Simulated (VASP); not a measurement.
# ScAlN2 (P4/mmm) in VASP: a series of runs, part 2 of 2

VASP 6.6.1. Earlier steps stand in the parts before.

### Step 3. Single point, PBE (volume changed by -3%)

The input, INCAR:

```
ALGO     = Normal         # electronic algorithm
EDIFF    = 1E-7           # SCF threshold, eV
ENCUT    = 520            # plane-wave cutoff, eV
GGA      = PE             # functional
ISIF     = 2              # what is computed and relaxed
ISMEAR   = 0              # smearing method
LASPH    = True           # aspherical terms in the spheres
LCHARG   = False          # write CHGCAR
LREAL    = False          # projectors in reciprocal space
LWAVE    = False          # write WAVECAR
NBANDS   = 20             # bands
NELM     = 60             # most SCF steps
PREC     = Accurate       # precision mode
SIGMA    = 0.01           # smearing width, eV
```

The input, KPOINTS:

```
k-points
0
Gamma
  8 8 6
```

The input, POSCAR:

```
ScAlN2
1.0
    3.0289076409      0.0000000000      0.0000000000
    0.0000000000      3.0289076409      0.0000000000
    0.0000000000      0.0000000000      4.3017929090
Sc N Al
1 2 1
Direct
    0.0000000000      0.0000000000      0.0000000000
    0.0000000000      0.0000000000      0.5000000000
    0.5000000000      0.5000000000      0.0000000000
    0.5000000000      0.5000000000      0.5000000000
```

Potentials or basis: VASP PAW PBE potentials, release 64 (Sc_sv, N, Al).

Started as:

```console
cat potpaw_PBE.64/Sc_sv/POTCAR potpaw_PBE.64/N/POTCAR potpaw_PBE.64/Al/POTCAR > POTCAR
mpirun -np 1 vasp_std > vasp.out
```

OUTCAR:

```text
EDIFF = 1E-7
   ENCUT = 520
   GGA = PE
   ISIF = 2
   ISMEAR = 0
   LASPH = True
   LREAL = False
   NELM = 60
   PREC = Accurate

 ion  position               nearest neighbor table
   1  0.000  0.000  0.000-   3 2.14   3 2.14   3 2.14   3 2.14   2 2.15   2 2.15   4 3.04   4 3.04
                             4 3.04   4 3.04   4 3.04   4 3.04   4 3.04   4 3.04
   2  0.000  0.000  0.500-   4 2.14   4 2.14   4 2.14   4 2.14   1 2.15   1 2.15
   3  0.500  0.500  0.000-   1 2.14   1 2.14   1 2.14   1 2.14   4 2.15   4 2.15
   4  0.500  0.500  0.500-   2 2.14   2 2.14   2 2.14   2 2.14   3 2.15   3 2.15   1 3.04   1 3.04
                             1 3.04   1 3.04   1 3.04   1 3.04   1 3.04   1 3.04

  LATTYP: Found a simple tetragonal cell.
 ALAT       =     3.0289076409
 C/A-ratio  =     1.4202456526

  Lattice vectors:

 A1 = (   3.0289076409,   0.0000000000,   0.0000000000)
 A2 = (   0.0000000000,   3.0289076409,   0.0000000000)
 A3 = (   0.0000000000,   0.0000000000,   4.3017929090)

Analysis of symmetry for initial positions (statically):
=====================================================================
 Subroutine PRICEL returns:
 Original cell was already a primitive cell.

 Routine SETGRP: Setting up the symmetry group for a
 simple tetragonal supercell.

 Subroutine GETGRP returns: Found 16 space group operations
 (whereof 16 operations were pure point group operations)
 out of a pool of 16 trial point group operations.

The static configuration has the point symmetry D_4h.

Analysis of symmetry for dynamics (positions and initial velocities):
=====================================================================
 Subroutine PRICEL returns:
 Original cell was already a primitive cell.

 Routine SETGRP: Setting up the symmetry group for a
 simple tetragonal supercell.

[... 119 lines left out ...]
   NELECT =      24.0000    total number of electrons
   NUPDOWN=      -1.0000    fix difference up-down
   EMIN   =  10.00;   EMAX   =-10.00  energy-range for DOS
   EFERMI =   0.00;   METHOD = LEGACY
   ISMEAR =     0;   SIGMA  =   0.01  broadening in eV -4-tet -1-fermi 0-gaus
   EFERMI_NEDOS =   21; number of points for ismear=-14 and -15
   IALGO  =     38    algorithm
   IMIX   =      4    mixing-type and parameters
     AMIX     =   0.40;   BMIX     =  1.00
     AMIX_MAG =   1.60;   BMIX_MAG =  1.00
  volume/ion in A,a.u.               =       9.87        66.58
  Fermi-wavevector in a.u.,A,eV,Ry     =   1.386984  2.621019 26.173855  1.923724
  Thomas-Fermi vector in A             =   2.511248
   LORBIT       =      0    0 simple, 1 ext, 2 COOP (PROOUT), +10 PAW based schemes
   GGA     = PE    functional components
   LHFCALC =     F    Hartree Fock is set to
   AEXX    =    0.0000 exact exchange contribution
   IVDW    =     0    specifies the selected vdW correction
   LEPSILON=     F    determine dielectric tensor
   LRPA    =     F    only Hartree local field effects (RPA)
 non-spin polarized calculation
 Gauss-broadening in eV      SIGMA  =   0.01
  energy-cutoff  :      520.00
  volume of cell :       39.47
 maximum number of plane-waves:      1088
 NGX is ok and might be reduce to    24
   NGX = 11   NGY = 11   NGZ = 15

 number of electron      24.0000010 magnetization

 Free energy of the ion-electron system (eV)
  ---------------------------------------------------
  ext. energy  EPLUGINS =         0.00000000
  ---------------------------------------------------
  free energy    TOTEN  =       -32.14841621 eV

  energy without entropy =      -32.14841621  energy(sigma->0) =      -32.14841621

 E-fermi :   7.7614     XC(G=0): -12.0757

 val. band max:        7.6681260411   @ k =   0.0000   0.0000   0.0000
 cond. band min:       8.3227243867   @ k =   0.0000   0.0000   0.0000
 fundamental gap:      0.6545983456
 Fermi energy:         7.7614335794

 k-point     1 :       0.0000    0.0000    0.0000
  band No.  band energies     occupation
      1     -40.0384      2.00000
      2     -18.8580      2.00000
      3     -18.5405      2.00000
      4     -18.5405      2.00000
      5      -8.1064      2.00000
      6      -5.6843      2.00000
[... 541 lines left out ...]
     19      16.3732      0.00000
     20      17.4957      0.00000

 [... further k-points ...]
[... 5 lines left out ...]
  --------------------------------------------------------------------------------------
  -------------------------------------------------------------------------------------
  Total        1.9046690      1.9046690      1.8842732      0.0000000     -0.0000000     -0.0000000
  in kB       77.3229725     77.3229725     76.4949745      0.0000000     -0.0000000     -0.0000000
  external PRESSURE =      77.0469731 kB  Pullay stress =       0.0000000 kB

 VOLUME and BASIS-vectors are now :
 -----------------------------------------------------------------------------
  energy-cutoff  :      520.00
  volume of cell :       39.47
      direct lattice vectors                 reciprocal lattice vectors
     3.028907641  0.000000000  0.000000000     0.330152028  0.000000000  0.000000000
     0.000000000  3.028907641  0.000000000     0.000000000  0.330152028  0.000000000
     0.000000000  0.000000000  4.301792909     0.000000000  0.000000000  0.232461214

 POSITION                                       TOTAL-FORCE (eV/Angst)
 -----------------------------------------------------------------------------------
      0.00000      0.00000      0.00000         0.000000      0.000000      0.000000
      0.00000      0.00000      2.15090         0.000000      0.000000      0.000000
      1.51445      1.51445      0.00000         0.000000      0.000000      0.000000
      1.51445      1.51445      2.15090         0.000000      0.000000      0.000000
 -----------------------------------------------------------------------------------
    total drift:                                0.000000     -0.000000     -0.000000

  FREE ENERGIE OF THE ION-ELECTRON SYSTEM (eV)
  ---------------------------------------------------
  free  energy   TOTEN  =       -32.1484162110 eV

  energy  without entropy=      -32.1484162110  energy(sigma->0) =      -32.14841621
```

stdout:

```text
POSCAR found type information on POSCAR ScN Al
 POSCAR found :  3 types and       4 ions
 scaLAPACK will be used
 LDA part: xc-table for (Slater+PW92), standard interpolation
 POSCAR, INCAR and KPOINTS ok, starting setup
 FFT: planning ... GRIDC
 FFT: planning ... GRID_SOFT
 FFT: planning ... GRID
 WAVECAR not read
 entering main loop
```

It took 16 s on 1 thread of Intel Xeon 6975P-C (Granite Rapids), shared host; peak memory 0.18 GiB.

Results:

| Property | Result |
| --- | --- |
| Free energy | -32.1484 eV |
| Pressure | 7.7 GPa |
| Band gap on the k mesh | 0.65 eV, direct |

Caveat: the cell differs from its parent crystal (volume changed by -3%).

### Step 4. Single point, PBE

This run uses another cell than the first one, of 10.01 Å³/atom, 1.047 times its volume.

The input, INCAR:

```
SYSTEM = ScAlN2
PREC = Accurate
ENCUT = 520
EDIFF = 1E-6
ISMEAR = 0
SIGMA = 0.01
LREAL = .False.
LASPH = .True.
NELM = 60
ALGO = Normal
ISIF = 2
LWAVE = .False.
LCHARG = .False.
GGA = PE
NBANDS = 20
```

The input, KPOINTS:

```
Automatic mesh
0
Gamma
  8 8 6
  0 0 0
```

The input, POSCAR:

```
ScAlN2
1.0
    3.0446085440      0.0000000000      0.0000000000
    0.0000000000      3.0446085440      0.0000000000
    0.0000000000      0.0000000000      4.3189807810
Sc N Al
1 2 1
Direct
    0.0000000000      0.0000000000      0.0000000000
    0.0000000000      0.0000000000      0.5000000000
    0.5000000000      0.5000000000      0.0000000000
    0.5000000000      0.5000000000      0.5000000000
```

Potentials or basis: VASP PAW PBE potentials, release 64 (Sc_sv, N, Al).

Started as:

```console
cat potpaw_PBE.64/Sc_sv/POTCAR potpaw_PBE.64/N/POTCAR potpaw_PBE.64/Al/POTCAR > POTCAR
mpirun -np 1 vasp_std > vasp.out
```

OUTCAR:

```text
SYSTEM = ScAlN2
   PREC = Accurate
   ENCUT = 520
   EDIFF = 1E-6
   ISMEAR = 0
   LREAL = .False.
   LASPH = .True.
   NELM = 60
   ISIF = 2
   GGA = PE

 ion  position               nearest neighbor table
   1  0.000  0.000  0.000-   3 2.15   3 2.15   3 2.15   3 2.15   2 2.16   2 2.16   4 3.05   4 3.05
                             4 3.05   4 3.05   4 3.05   4 3.05   4 3.05   4 3.05
   2  0.000  0.000  0.500-   4 2.15   4 2.15   4 2.15   4 2.15   1 2.16   1 2.16
   3  0.500  0.500  0.000-   1 2.15   1 2.15   1 2.15   1 2.15   4 2.16   4 2.16
   4  0.500  0.500  0.500-   2 2.15   2 2.15   2 2.15   2 2.15   3 2.16   3 2.16   1 3.05   1 3.05
                             1 3.05   1 3.05   1 3.05   1 3.05   1 3.05   1 3.05

  LATTYP: Found a simple tetragonal cell.
 ALAT       =     3.0446085440
 C/A-ratio  =     1.4185668596

  Lattice vectors:

 A1 = (   3.0446085440,   0.0000000000,   0.0000000000)
 A2 = (   0.0000000000,   3.0446085440,   0.0000000000)
 A3 = (   0.0000000000,   0.0000000000,   4.3189807810)

Analysis of symmetry for initial positions (statically):
=====================================================================
 Subroutine PRICEL returns:
 Original cell was already a primitive cell.

 Routine SETGRP: Setting up the symmetry group for a
 simple tetragonal supercell.

 Subroutine GETGRP returns: Found 16 space group operations
 (whereof 16 operations were pure point group operations)
 out of a pool of 16 trial point group operations.

The static configuration has the point symmetry D_4h.

Analysis of symmetry for dynamics (positions and initial velocities):
=====================================================================
 Subroutine PRICEL returns:
 Original cell was already a primitive cell.

 Routine SETGRP: Setting up the symmetry group for a
 simple tetragonal supercell.

 Subroutine GETGRP returns: Found 16 space group operations
 (whereof 16 operations were pure point group operations)
 out of a pool of 16 trial point group operations.

The dynamic configuration has the point symmetry D_4h.

[... 118 lines left out ...]
   EFERMI_NEDOS =   21; number of points for ismear=-14 and -15
   IALGO  =     38    algorithm
   IMIX   =      4    mixing-type and parameters
     AMIX     =   0.40;   BMIX     =  1.00
     AMIX_MAG =   1.60;   BMIX_MAG =  1.00
  volume/ion in A,a.u.               =      10.01        67.54
  Fermi-wavevector in a.u.,A,eV,Ry     =   1.380375  2.608531 25.925030  1.905436
  Thomas-Fermi vector in A             =   2.505258
   LORBIT       =      0    0 simple, 1 ext, 2 COOP (PROOUT), +10 PAW based schemes
   GGA     = PE    functional components
   LHFCALC =     F    Hartree Fock is set to
   AEXX    =    0.0000 exact exchange contribution
   IVDW    =     0    specifies the selected vdW correction
   LEPSILON=     F    determine dielectric tensor
   LRPA    =     F    only Hartree local field effects (RPA)
 non-spin polarized calculation
 Gauss-broadening in eV      SIGMA  =   0.01
  energy-cutoff  :      520.00
  volume of cell :       40.04
 maximum number of plane-waves:      1092
 NGX is ok and might be reduce to    24
   NGX = 11   NGY = 11   NGZ = 17

 number of electron      24.0000009 magnetization

 Free energy of the ion-electron system (eV)
  ---------------------------------------------------
  ext. energy  EPLUGINS =         0.00000000
  ---------------------------------------------------
  free energy    TOTEN  =       -32.17013660 eV

  energy without entropy =      -32.17013660  energy(sigma->0) =      -32.17013660

 E-fermi :   7.6397     XC(G=0): -12.0057

 val. band max:        7.5127804884   @ k =   0.0000   0.0000   0.0000
 cond. band min:       8.1985073269   @ k =   0.0000   0.0000   0.0000
 fundamental gap:      0.6857268385
 Fermi energy:         7.6397120173

 k-point     1 :       0.0000    0.0000    0.0000
  band No.  band energies     occupation
      1     -40.2457      2.00000
      2     -19.0517      2.00000
      3     -18.7502      2.00000
      4     -18.7502      2.00000
      5      -8.1623      2.00000
      6      -5.7799      2.00000
[... 541 lines left out ...]
     19      16.0770      0.00000
     20      17.2297      0.00000

 [... further k-points ...]
[... 5 lines left out ...]
  --------------------------------------------------------------------------------------
  -------------------------------------------------------------------------------------
  Total        1.0535601      1.0535601      1.1289646      0.0000000      0.0000000      0.0000000
  in kB       42.1624364     42.1624364     45.1800499      0.0000000      0.0000000      0.0000000
  external PRESSURE =      43.1683075 kB  Pullay stress =       0.0000000 kB

 VOLUME and BASIS-vectors are now :
 -----------------------------------------------------------------------------
  energy-cutoff  :      520.00
  volume of cell :       40.04
      direct lattice vectors                 reciprocal lattice vectors
     3.044608544  0.000000000  0.000000000     0.328449449  0.000000000  0.000000000
     0.000000000  3.044608544  0.000000000     0.000000000  0.328449449  0.000000000
     0.000000000  0.000000000  4.318980781     0.000000000  0.000000000  0.231536108

 POSITION                                       TOTAL-FORCE (eV/Angst)
 -----------------------------------------------------------------------------------
      0.00000      0.00000      0.00000         0.000000      0.000000      0.000000
      0.00000      0.00000      2.15949         0.000000      0.000000      0.000000
      1.52230      1.52230      0.00000         0.000000      0.000000      0.000000
      1.52230      1.52230      2.15949         0.000000      0.000000      0.000000
 -----------------------------------------------------------------------------------
    total drift:                                0.000000     -0.000000     -0.000000

  FREE ENERGIE OF THE ION-ELECTRON SYSTEM (eV)
  ---------------------------------------------------
  free  energy   TOTEN  =       -32.1701365970 eV

  energy  without entropy=      -32.1701365970  energy(sigma->0) =      -32.17013660
```

OSZICAR:

```text
N       E                     dE             d eps       ncg     rms          rms(c)
DAV:   1     0.196219974473E+03    0.19622E+03   -0.11364E+04  2488   0.125E+03
DAV:   2    -0.179078263967E+02   -0.21413E+03   -0.20621E+03  2504   0.368E+02
DAV:   3    -0.378495646361E+02   -0.19942E+02   -0.19428E+02  3592   0.105E+02
DAV:   4    -0.383552814379E+02   -0.50572E+00   -0.50451E+00  3648   0.172E+01
DAV:   5    -0.383611252219E+02   -0.58438E-02   -0.58422E-02  3356   0.174E+00    0.184E+01
DAV:   6    -0.322215093499E+02    0.61396E+01   -0.25118E+01  3912   0.436E+01    0.757E+00
DAV:   7    -0.322228473835E+02   -0.13380E-02   -0.14262E+00  3404   0.886E+00    0.531E+00
DAV:   8    -0.321751330416E+02    0.47714E-01   -0.19414E-01  3792   0.431E+00    0.708E-01
DAV:   9    -0.321705981994E+02    0.45348E-02   -0.11227E-02  3144   0.782E-01    0.419E-01
DAV:  10    -0.321704172955E+02    0.18090E-03   -0.10024E-02  3796   0.931E-01    0.239E-01
DAV:  11    -0.321701535408E+02    0.26375E-03   -0.80947E-04  3492   0.218E-01    0.581E-02
DAV:  12    -0.321701378939E+02    0.15647E-04   -0.10228E-04  3768   0.113E-01    0.134E-02
DAV:  13    -0.321701365633E+02    0.13306E-05   -0.12950E-05  3024   0.264E-02    0.328E-03
DAV:  14    -0.321701365970E+02   -0.33725E-07   -0.15524E-06  2284   0.117E-02
   1 F= -.32170137E+02 E0= -.32170137E+02  d E =-.313527E-74
```

Run time: 14 s. Hardware: 1 thread of Intel Xeon 6975P-C (Granite Rapids), shared host; peak memory 0.18 GiB.

What came out:

```
Free energy            : -32.1701 eV
Pressure               : 4.3 GPa
Band gap on the k mesh : 0.69 eV, direct
```

A k mesh can miss the band edges. PBE gaps usually lie below the measured ones, often by a third to a half.

### Step 5. Single point, PBE

This run uses another cell than the first one, of 10.17 Å³/atom, 1.064 times its volume.

The input, INCAR:

```
SYSTEM = ScAlN2
ALGO     = Normal         ! electronic algorithm
EDIFF    = 1E-6           ! SCF threshold, eV
ENCUT    = 520            ! plane-wave cutoff, eV
GGA      = PE             ! functional
ISIF     = 2              ! what is computed and relaxed
ISMEAR   = 0              ! smearing method
LASPH    = .True.         ! aspherical terms in the spheres
LCHARG   = .False.        ! write CHGCAR
LREAL    = .False.        ! projectors in reciprocal space
LWAVE    = .False.        ! write WAVECAR
NBANDS   = 20             ! bands
NELM     = 80             ! most SCF steps
PREC     = Accurate       ! precision mode
SIGMA    = 0.01           ! smearing width, eV
```

The input, KPOINTS:

```
k-points
0
Gamma
  8 8 6
  0 0 0
```

The input, POSCAR:

```
ScAlN2
1.0
    3.0598169965      0.0000000000      0.0000000000
    0.0000000000      3.0598169965      0.0000000000
    0.0000000000      0.0000000000      4.3456917870
Sc N Al
1 2 1
Direct
    0.0000000000      0.0000000000      0.0000000000
    0.0000000000      0.0000000000      0.5000000000
    0.5000000000      0.5000000000      0.0000000000
    0.5000000000      0.5000000000      0.5000000000
```

Started as:

```console
cat potpaw_PBE.64/Sc_sv/POTCAR potpaw_PBE.64/N/POTCAR potpaw_PBE.64/Al/POTCAR > POTCAR
mpirun -np 1 vasp_std > vasp.out
```

Run time: 15 s. Hardware: 1 thread of Intel Xeon 6975P-C (Granite Rapids), shared host; peak memory 0.18 GiB.

Results (log left out):

```
Free energy            : -32.1808 eV
Pressure               : 0.7 GPa
Band gap on the k mesh : 0.72 eV, direct
```

Levels at points of the mesh, in eV from the valence-band top:
| k point | band 10 | band 11 | band 12 | band 13 | band 14 | band 15 |
| --- | --- | --- | --- | --- | --- | --- |
| (0.00, 0.00, 0.00) | -0.05 | 0.00 | 0.00 | 0.72 | 2.23 | 3.88 |
| (0.50, 0.00, 0.00) | -2.84 | -1.66 | -1.24 | 4.42 | 4.66 | 5.21 |
| (0.50, 0.50, 0.00) | -1.24 | -1.24 | -0.77 | 1.24 | 1.24 | 2.01 |
| (0.00, 0.00, 0.50) | -2.19 | -0.47 | -0.47 | 0.98 | 4.65 | 5.09 |
| (0.50, 0.00, 0.50) | -2.80 | -1.60 | -1.45 | 4.74 | 5.11 | 5.42 |
| (0.50, 0.50, 0.50) | -2.78 | -2.24 | -2.24 | 3.90 | 3.90 | 5.42 |

A k mesh can miss the band edges. As with any semilocal functional, this PBE gap is likely too small.

### Step 6. Summary

| cell | gap on the mesh (eV) | pressure (GPa) |
| --- | --- | --- |
| a = 2.997, b = 2.997, c = 4.257 Å, 4 atoms | 0.58 | 15.9 |
| a = 3.029, b = 3.029, c = 4.302 Å, 4 atoms | 0.65 | 7.7 |
| a = 3.045, b = 3.045, c = 4.319 Å, 4 atoms | 0.69 | 4.3 |
| a = 3.060, b = 3.060, c = 4.346 Å, 4 atoms | 0.72 | 0.7 |

Alike in all rows: task single point; level PBE; potentials or basis VASP PAW PBE potentials, release 64 (Sc_sv, N, Al); no spin polarisation; k mesh 8 × 8 × 6; cutoff (eV) 520; smearing gaussian 0.01 eV.

Total energies depend on the potentials used, so only differences within one code and one set of settings carry meaning.
